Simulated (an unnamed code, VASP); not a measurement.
**Two plane-wave programs on I**

File INCAR:

```
PREC = Accurate
ENCUT = 520
EDIFF = 1E-6
ISMEAR = -1
SIGMA = 0.05
LREAL = F
LASPH = T
NELM = 100
ALGO = Normal
ISIF = 2
LWAVE = F
LCHARG = F
GGA = B5
ALDAX = 1.0
AGGAX = 1.0
AGGAC = 1.0
ALDAC = 0.0
NBANDS = 22
```

The input KPOINTS:

```
Automatic mesh
0
Gamma
  7 7 3
```

Contents of POSCAR:

```
I
1.0
    3.6591087810     -2.4108815219      0.0000000000
    3.6591087810      2.4108815219      0.0000000000
    0.0000000000      0.0000000000      9.8582991087
I
4
Direct
    0.6493000000      0.3507000000      0.3844000000
    0.1493000000      0.8507000000      0.1156000000
    0.3507000000      0.6493000000      0.6156000000
    0.8507000000      0.1493000000      0.8844000000
```

File input.yaml:

```yaml
crystal:
  lattice:
    - [3.659108781, -2.4108815219, 0.0]
    - [3.659108781, 2.4108815219, 0.0]
    - [0.0, 0.0, 9.8582991087]
  atoms:
    - { symbol: I, position: [0.6493, 0.3507, 0.3844] }
    - { symbol: I, position: [0.1493, 0.8507, 0.1156] }
    - { symbol: I, position: [0.3507, 0.6493, 0.6156] }
    - { symbol: I, position: [0.8507, 0.1493, 0.8844] }
hamiltonian:
  xc: blyp
  pseudopotentials: { kind: paw }
kpoints:
  mp_grid: { grid: [7, 7, 3] }
scf:
  occupations: { method: fermi_dirac, width: 0.05 }
output:
  forces: true
  stress: true
  eigenvalues: true
```

Alike in both runs: task single point; functional BLYP; k mesh 7 × 7 × 3; occupations fermi-dirac, width 0.05 eV; no spin polarisation.

|  | VASP | unnamed code |
| --- | --- | --- |
| version | VASP 6.6.1 | unnamed code |
| potentials or method | VASP PAW PBE potentials, release 64 (I) | unnamed-code PAW |
| plane-wave cutoff (eV) | 520 | 420 |
| valence electrons in the cell | 28 | 68 |

|  | VASP | unnamed code | unnamed code less VASP |
| --- | --- | --- | --- |
| gap on the k mesh at the Fermi level (eV) | 1.28 | 1.28 | -0.003 |
| least direct gap on the mesh (eV) | 1.35 | 1.35 | -0.003 |
| pressure (GPa) | 3.3 | 3.2 | -0.06 |
| traceless stress, the component that is largest in VASP (GPa) | 1.26 | 1.20 | -0.054 |
| rms of the force components (eV/Å) | 0.547 | 0.537 | -0.0105 |

VASP's potentials were made for PBE, not for BLYP. Atom by atom the forces differ by 0.011 eV/Å (rms over components). The functional is the same, so the differences come from potentials, cutoffs and numerics. VASP's potentials hold 28 valence electrons a cell and the unnamed code's 68, so a difference there can come from the potentials and not from the codes.

Spin-orbit coupling is off throughout. Noted on the unnamed code's run: odd divisions of the mesh miss points on the zone boundary, where band edges often lie, so the gap on the mesh can be too wide.

How long it took:

|  | VASP | unnamed code |
| --- | --- | --- |
| wall time | not given | 6.7 s |
| run on | 1 core | 2 threads |
| processor | Intel Xeon 6975P-C (Granite Rapids) | Arm Neoverse V1 |
| launch command | `mpirun -np 1 vasp_std > vasp.out` | `dft run input.yaml --threads 2 --pin off --max-ram 5120MiB --backend cpu --events-out ev --progress --plain --runs-dir out` |

Each time is that of a single run on a host shared with other jobs, which can slow it. A run may also have computed things that aren't shown. The unnamed code was a development build. These times show the scale of the cost.
